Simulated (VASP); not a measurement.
A run of VASP 6.6.1:

The input INCAR:

```
SYSTEM = GaSb
ALGO = Normal
EDIFF = 1E-7
EDIFFG = -0.01
ENCUT = 500
GGA = CA
GGA_COMPAT = .FALSE.
IBRION = 2
ISIF = 3
ISMEAR = -1
LASPH = .TRUE.
LCHARG = .FALSE.
LREAL = .FALSE.
LWAVE = .FALSE.
NELM = 120
NELMIN = 4
NSW = 80
PREC = Accurate
SIGMA = 0.1
```

Contents of KPOINTS:

```
k-points
0
G
  9 9 9
  0 0 0
```

The input POSCAR:

```
GaSb
1.0
    0.0000000000      3.0590000000      3.0590000000
    3.0590000000      0.0000000000      3.0590000000
    3.0590000000      3.0590000000      0.0000000000
Ga Sb
1 1
Direct
    0.0000000000      0.0000000000      0.0000000000
    0.2500000000      0.2500000000      0.2500000000
```

Potentials or basis: VASP PAW LDA potentials, release 64 (Ga_d, Sb).

Launch:

```console
$ cat potpaw_LDA.64/Ga_d/POTCAR potpaw_LDA.64/Sb/POTCAR > POTCAR
$ mpirun -np 1 vasp_std > vasp.out
```

Hardware: 1 thread of Intel Xeon 8481C, with other jobs on the host.

Problem. Estimate the wall time of this run.

Solution. It took 26 s on 1 thread of Intel Xeon 8481C, on a shared host, peak memory 0.18 GiB. Counts: scf iterations 27, k points 35, ion steps 3.
